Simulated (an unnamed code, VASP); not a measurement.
**Two plane-wave programs on C**

File INCAR:

```
SYSTEM = C
  PREC = Accurate
  ENCUT = 520
  EDIFF = 1E-6
  ISMEAR = 0
  SIGMA = 0.05
  LREAL = .FALSE.
  LASPH = .TRUE.
  NELM = 100
  ALGO = Normal
  ISIF = 2
  LWAVE = .FALSE.
  LCHARG = .FALSE.
  NBANDS = 31
```

Contents of KPOINTS:

```
Automatic mesh
0
G
  12 12 12
  0 0 0
```

The input POSCAR:

```
C
1.0
    1.2456453758      0.7191736930     10.2538776052
   -1.2456453758      0.7191736930     10.2538776052
    0.0000000000     -1.4383473861     10.2538776052
C
10
Direct
    0.0254237057      0.0254237057      0.0254237057
    0.9757866007      0.9757866007      0.9757866007
    0.1047946865      0.1047946865      0.1047946865
    0.8874033869      0.8874033869      0.8874033869
    0.1594240518      0.1594240518      0.1594240518
    0.8426927254      0.8426927254      0.8426927254
    0.3736477763      0.3736477763      0.3736477763
    0.6239186225      0.6239186225      0.6239186225
    0.4287760910      0.4287760910      0.4287760910
    0.5781323532      0.5781323532      0.5781323532
```

Input for the unnamed code:

```yaml
crystal:
  lattice:
    - [1.2456453758, 0.719173693, 10.2538776052]
    - [-1.2456453758, 0.719173693, 10.2538776052]
    - [0.0, -1.4383473861, 10.2538776052]
  atoms:
    - { symbol: C, position: [0.0254237057, 0.0254237057, 0.0254237057] }
    - { symbol: C, position: [0.9757866007, 0.9757866007, 0.9757866007] }
    - { symbol: C, position: [0.1047946865, 0.1047946865, 0.1047946865] }
    - { symbol: C, position: [0.8874033869, 0.8874033869, 0.8874033869] }
    - { symbol: C, position: [0.1594240518, 0.1594240518, 0.1594240518] }
    - { symbol: C, position: [0.8426927254, 0.8426927254, 0.8426927254] }
    - { symbol: C, position: [0.3736477763, 0.3736477763, 0.3736477763] }
    - { symbol: C, position: [0.6239186225, 0.6239186225, 0.6239186225] }
    - { symbol: C, position: [0.428776091, 0.428776091, 0.428776091] }
    - { symbol: C, position: [0.5781323532, 0.5781323532, 0.5781323532] }
basis:
  ecutwfc: 420
kpoints:
  mp_grid: { grid: [12, 12, 12] }
hamiltonian:
  xc: lda
scf:
  occupations: { method: gaussian, width: 0.05 }
output:
  forces: true
  stress: true
  eigenvalues: true
```

Change from the starting cell: mode 26 (1314.4 1/cm) frozen in, largest displacement -0.120 Å.

Alike in both runs: task single point; functional LDA; k mesh 12 × 12 × 12; occupations gaussian, width 0.05 eV; no spin polarisation.

|  | VASP | unnamed code |
| --- | --- | --- |
| version | VASP 6.6.1 | unnamed code |
| potentials or method | VASP PAW LDA potentials, release 64 (C) | scalar-relativistic, plane waves, PAW |
| plane-wave cutoff (eV) | 520 | 420 |
| valence electrons in the cell | 40 | 40 |

```csv
,VASP,unnamed code,unnamed code less VASP
gap on the k mesh at the Fermi level (eV),3.06,3.06,+0.006
least direct gap on the mesh (eV),3.86,3.85,-0.008
pressure (GPa),9.1,7.5,-1.54
"traceless stress, the component that is largest in VASP (GPa)",6.49,6.52,+0.026
rms of the force components (eV/Å),3.376,3.369,-0.0071
```

LDA's correlation is that of Perdew and Zunger in VASP and of Perdew and Wang (1992) in the unnamed code. Atom by atom the forces differ by 0.010 eV/Å (rms over components).

Time and hardware:

|  | unnamed code | VASP |
| --- | --- | --- |
| wall time | 21 s | not given |
| run on | 2 threads | 1 core |
| processor | Intel Xeon at 2.5 GHz (Skylake/Cascade Lake) | Intel Xeon 6975P-C (Granite Rapids) |
| launch command | `dft run input.yaml --threads 2 --pin off --max-ram 5120MiB --backend cpu --events-out ev --progress --plain --runs-dir out` | `mpirun -np 1 vasp_std > vasp.out` |

Each run was timed once on a shared host, so it is rough. A run may also have computed things that aren't shown. The unnamed code was a development build.
